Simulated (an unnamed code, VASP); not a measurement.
## Ti in VASP and in the unnamed code

POSCAR

```
Ti
1.0
    2.7736581226      0.0000000000      0.0000000000
   -1.3868290613      2.5418607360      0.0000000000
    0.0000000000      0.0000000000      4.8007632232
Ti
2
Direct
    0.3333333333      0.6666666667      0.2500000000
    0.6666666667      0.3333333333      0.7500000000
```

The input INCAR.step1:

```
ALGO = Normal
EDIFF = 1E-4
ENCUT = 520
GGA = PE
ISMEAR = 1
LASPH = True
LCHARG = False
LREAL = False
LWAVE = True
NBANDS = 19
NELM = 60
PREC = Accurate
SIGMA = 0.05
```

INCAR.step2

```
ALGO = Normal
EDIFF = 1E-7
ENCUT = 520
ISIF = 2
ISMEAR = 1
ISTART = 1
LASPH = True
LCHARG = False
LMIXTAU = True
LREAL = False
LWAVE = False
METAGGA = R2SCAN
NBANDS = 19
NELM = 60
PREC = Accurate
SIGMA = 0.05
```

Contents of KPOINTS:

```
k-points
0
Gamma
  18 18 10
```

Input for the unnamed code:

```yaml
crystal:
  lattice:
    - [2.7736581226, 0.0, 0.0]
    - [-1.3868290613, 2.541860736, 0.0]
    - [0.0, 0.0, 4.8007632232]
  atoms:
    - { symbol: Ti, position: [0.3333333333, 0.6666666667, 0.25] }
    - { symbol: Ti, position: [0.6666666667, 0.3333333333, 0.75] }
basis:
  ecutwfc: 520.0
kpoints:
  mp_grid: { grid: [18, 18, 10] }
hamiltonian:
  xc: r2scan
scf:
  occupations: { method: cold, width: 0.05 }
output:
  forces: true
  stress: true
  eigenvalues: true
```

Change from the starting cell: normal strain along x -0.0550, normal strain along z +0.0350.

Alike in both runs: task single point; functional r2SCAN; k mesh 18 × 18 × 10; no spin polarisation.

|  | VASP | unnamed code |
| --- | --- | --- |
| version | VASP 6.6.1 | unnamed code |
| potentials or method | VASP PAW PBE potentials, release 64 (Ti_sv) | scalar-relativistic, plane waves, PAW |
| plane-wave cutoff (eV) | 520 | 520 |
| occupations | methfessel-paxton of order 1, width 0.05 eV | cold, width 0.05 eV |
| valence electrons in the cell | 24 | 24 |

|  | VASP | unnamed code | unnamed code less VASP |
| --- | --- | --- | --- |
| gap on the k mesh at the Fermi level (eV) | none | none | - |
| pressure (GPa) | 3.2 | 2.8 | -0.38 |
| traceless stress, the component that is largest in VASP (GPa) | 7.50 | 7.47 | -0.032 |
| rms of the force components (eV/Å) | 0.079 | 0.079 | +0.0002 |

VASP's potentials were made for PBE, not for r2SCAN. Atom by atom the forces differ by 0.000 eV/Å (rms over components). A gap of «none» marks a metal or a gap that the smearing closes.

Run times:

- unnamed code: 26 s of wall time on 1 thread of an Arm Neoverse V2, started by `dft run input.yaml --threads 1 --pin off --max-ram 2048MiB --backend cpu --events-out ev --progress --plain --runs-dir out`.

Each run was timed once on a shared host, so it is rough. A time includes anything else that the run computed. The unnamed code was a development build.
